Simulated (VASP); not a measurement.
# K2MoF6 (Fm-3m) in VASP: single point with PBE

Aim: the single point of K2MoF6 with PBE.

Program: VASP 6.6.1. These are calculated values, not measurements. Logs are shortened: lines on timing, memory, paths and dates and some standing lists are left out, and cuts for length are marked.

### Step 1. The cell of the first run

It takes space group Fm-3m (No. 225, cubic). The conventional cell has a = 8.280 Å, b = 8.280 Å, c = 8.280 Å, α = 90.00°, β = 90.00°, γ = 90.00°. Within 2.6 Å of Mo (site symmetry m-3m) lie 6 F at 1.95 Å. F (site symmetry 4mm) has 1 Mo at 1.95 Å within 2.6 Å. K (site symmetry -43m) has 12 F at 2.93 Å and 4 Mo at 3.59 Å within 3.9 Å.

### Step 2. Single point, PBE

Input file INCAR:

```
  ALGO = Normal
  EDIFF = 1E-6
  ENCUT = 600
  GGA = PE
  GGA_COMPAT = F
  ISIF = 2
  ISMEAR = 1
  LASPH = T
  LCHARG = T
  LELF = T
  LREAL = F
  LVHAR = T
  LWAVE = F
  NBANDS = 47
  NELM = 120
  PREC = Accurate
  SIGMA = 0.0146
```

Input file KPOINTS:

```
k-points
0
Gamma
  6 6 6
```

Input file POSCAR:

```
K2MoF6
1.0
    0.0000000000      4.1399530000      4.1399530000
    4.1399530000      0.0000000000      4.1399530000
    4.1399530000      4.1399530000      0.0000000000
Mo F K
1 6 2
Direct
    0.0000000000      0.0000000000      0.0000000000
    0.7650000000      0.2350000000      0.2350000000
    0.2350000000      0.7650000000      0.2350000000
    0.2350000000      0.7650000000      0.7650000000
    0.7650000000      0.2350000000      0.7650000000
    0.2350000000      0.2350000000      0.7650000000
    0.7650000000      0.7650000000      0.2350000000
    0.2500000000      0.2500000000      0.2500000000
    0.7500000000      0.7500000000      0.7500000000
```

Potentials or basis: VASP PAW PBE potentials, release 64 (Mo_sv, F, K_sv).

The run is started by

```sh
> cat potpaw_PBE.64/Mo_sv/POTCAR potpaw_PBE.64/F/POTCAR potpaw_PBE.64/K_sv/POTCAR > POTCAR
> mpirun -np 1 vasp_std > vasp.out
```

OUTCAR:

```text
EDIFF = 1E-6
   ENCUT = 600
   GGA = PE
   ISIF = 2
   ISMEAR = 1
   LASPH = T
   LREAL = F
   NELM = 120
   PREC = Accurate

 ion  position               nearest neighbor table
   1  0.000  0.000  0.000-   2 1.95   3 1.95   4 1.95   5 1.95   6 1.95   7 1.95   9 3.59   9 3.59
                             9 3.59   8 3.59   9 3.59   8 3.59   8 3.59   8 3.59
   2  0.765  0.235  0.235-   1 1.95
   3  0.235  0.765  0.235-   1 1.95
   4  0.235  0.765  0.765-   1 1.95
   5  0.765  0.235  0.765-   1 1.95
   6  0.235  0.235  0.765-   1 1.95
   7  0.765  0.765  0.235-   1 1.95
   8  0.250  0.250  0.250-   1 3.59   1 3.59   1 3.59   1 3.59
   9  0.750  0.750  0.750-   1 3.59   1 3.59   1 3.59   1 3.59

  LATTYP: Found a face centered cubic cell.
 ALAT       =     8.2799060000

  Lattice vectors:

 A1 = (   0.0000000000,   4.1399530000,   4.1399530000)
 A2 = (   4.1399530000,   0.0000000000,   4.1399530000)
 A3 = (   4.1399530000,   4.1399530000,   0.0000000000)

Analysis of symmetry for initial positions (statically):
=====================================================================
 Subroutine PRICEL returns:
 Original cell was already a primitive cell.

 Routine SETGRP: Setting up the symmetry group for a
 face centered cubic supercell.

 Subroutine GETGRP returns: Found 48 space group operations
 (whereof 48 operations were pure point group operations)
 out of a pool of 48 trial point group operations.

The static configuration has the point symmetry O_h .

Analysis of symmetry for dynamics (positions and initial velocities):
=====================================================================
 Subroutine PRICEL returns:
 Original cell was already a primitive cell.

 Routine SETGRP: Setting up the symmetry group for a
 face centered cubic supercell.

 Subroutine GETGRP returns: Found 48 space group operations
 (whereof 48 operations were pure point group operations)
 out of a pool of 48 trial point group operations.

The dynamic configuration has the point symmetry O_h .

 Subroutine INISYM returns: Found 48 space group operations
 (whereof 48 operations are pure point group operations),
 and found     1 'primitive' translations

[... 101 lines left out ...]
   EDIFFG = 0.1E-04   stopping-criterion for IOM
   NSW    =      0    number of steps for IOM
   IBRION =     -1    ionic relax: 0-MD 1-quasi-New 2-CG
   NFREE  =      0    steps in history (QN), initial steepest desc. (CG)
   ISIF   =      2    stress and relaxation
   ISYM   =      2    0-nonsym 1-usesym 2-fastsym
   POTIM  = 0.5000    time-step for ionic-motion
   TEBEG  =    0.0;   TEEND  =   0.0 temperature during run
   PSTRESS=    0.0 pullay stress
   NELECT =      74.0000    total number of electrons
   NUPDOWN=      -1.0000    fix difference up-down
   EMIN   =  10.00;   EMAX   =-10.00  energy-range for DOS
   EFERMI =   0.00;   METHOD = LEGACY
   ISMEAR =     1;   SIGMA  =   0.01  broadening in eV -4-tet -1-fermi 0-gaus
   EFERMI_NEDOS =   21; number of points for ismear=-14 and -15
   IALGO  =     38    algorithm
   IMIX   =      4    mixing-type and parameters
     AMIX     =   0.40;   BMIX     =  1.00
     AMIX_MAG =   1.60;   BMIX_MAG =  1.00
  volume/ion in A,a.u.               =      15.77       106.41
  Fermi-wavevector in a.u.,A,eV,Ry     =   1.317690  2.490073 23.623899  1.736308
  Thomas-Fermi vector in A             =   2.447713
   LORBIT       =      0    0 simple, 1 ext, 2 COOP (PROOUT), +10 PAW based schemes
   GGA     = PE    functional components
   LHFCALC =     F    Hartree Fock is set to
   AEXX    =    0.0000 exact exchange contribution
   IVDW    =     0    specifies the selected vdW correction
   LEPSILON=     F    determine dielectric tensor
   LRPA    =     F    only Hartree local field effects (RPA)
 non-spin polarized calculation
 Methfessel and Paxton  Order N= 1 SIGMA  =   0.01
  energy-cutoff  :      600.00
  volume of cell :      141.91
 maximum number of plane-waves:      4769
   NGX = 23   NGY = 23   NGZ = 23

 number of electron      73.9999968 magnetization

 Free energy of the ion-electron system (eV)
  ---------------------------------------------------
  ext. energy  EPLUGINS =         0.00000000
  ---------------------------------------------------
  free energy    TOTEN  =       -47.02474901 eV

  energy without entropy =      -47.02489357  energy(sigma->0) =      -47.02479720

 E-fermi :   2.5842     XC(G=0):  -9.0152

 val. band max:        2.5822188585   @ k =  -0.3333   0.3333   0.0000
 cond. band min:       2.5882656334   @ k =   0.3333   0.0000   0.0000
 fundamental gap:      0.0060467749
 Fermi energy:         2.5841641270

 k-point     1 :       0.0000    0.0000    0.0000
  band No.  band energies     occupation
      1     -60.5378      2.00000
      2     -34.8085      2.00000
      3     -34.8085      2.00000
      4     -34.8085      2.00000
      5     -28.0381      2.00000
      6     -28.0048      2.00000
[... 789 lines left out ...]
     46       9.2766      0.00000
     47       9.5526      0.00000

------------------------ aborting loop because EDIFF is reached ----------------------------------------

  FORCE on cell =-STRESS in cart. coord.  units (eV):
  Direction    XX          YY          ZZ          XY          YZ          ZX
  --------------------------------------------------------------------------------------
  -------------------------------------------------------------------------------------
  Total        3.5377312      3.5377312      3.5377312      0.0000000      0.0000000      0.0000000
  in kB       39.9410231     39.9410231     39.9410231      0.0000000      0.0000000      0.0000000
  external PRESSURE =      39.9410231 kB  Pullay stress =       0.0000000 kB

 VOLUME and BASIS-vectors are now :
 -----------------------------------------------------------------------------
  energy-cutoff  :      600.00
  volume of cell :      141.91
      direct lattice vectors                 reciprocal lattice vectors
     0.000000000  4.139953000  4.139953000    -0.120774318  0.120774318  0.120774318
     4.139953000  0.000000000  4.139953000     0.120774318 -0.120774318  0.120774318
     4.139953000  4.139953000  0.000000000     0.120774318  0.120774318 -0.120774318

 POSITION                                       TOTAL-FORCE (eV/Angst)
 -----------------------------------------------------------------------------------
      0.00000      0.00000      0.00000        -0.000000      0.000000      0.000000
      1.94578      4.13995      4.13995         0.475802      0.000000      0.000000
      4.13995      1.94578      4.13995        -0.000000      0.475802      0.000000
      6.33413      4.13995      4.13995        -0.475802      0.000000      0.000000
      4.13995      6.33413      4.13995        -0.000000     -0.475802      0.000000
      4.13995      4.13995      1.94578        -0.000000      0.000000      0.475802
      4.13995      4.13995      6.33413        -0.000000      0.000000     -0.475802
      2.06998      2.06998      2.06998        -0.000000     -0.000000     -0.000000
      6.20993      6.20993      6.20993         0.000000     -0.000000     -0.000000
 -----------------------------------------------------------------------------------
    total drift:                               -0.000000     -0.000000     -0.000000

  FREE ENERGIE OF THE ION-ELECTRON SYSTEM (eV)
  ---------------------------------------------------
  free  energy   TOTEN  =       -47.0247490069 eV

  energy  without entropy=      -47.0248935740  energy(sigma->0) =      -47.02479720
```

Wall time 2.6 min (1 thread of Intel Xeon 8481C, shared host); peak memory 0.38 GiB.

What came out:

```
Free energy            : -47.0247 eV
Pressure               : 4.0 GPa
Largest force          : 0.476 eV/Å
Band gap on the k mesh : zero (bands 37 and 38 overlap by 0.09 eV)
```

Forces on the atoms (eV/Å):
```
Mo   0.000  0.000  0.000
F    0.476  0.000  0.000
F    0.000  0.476  0.000
F   -0.476  0.000  0.000
F    0.000 -0.476  0.000
F    0.000  0.000  0.476
F    0.000  0.000 -0.476
K    0.000  0.000  0.000
K    0.000  0.000  0.000
```

Caveat: the cell stands under pressure.
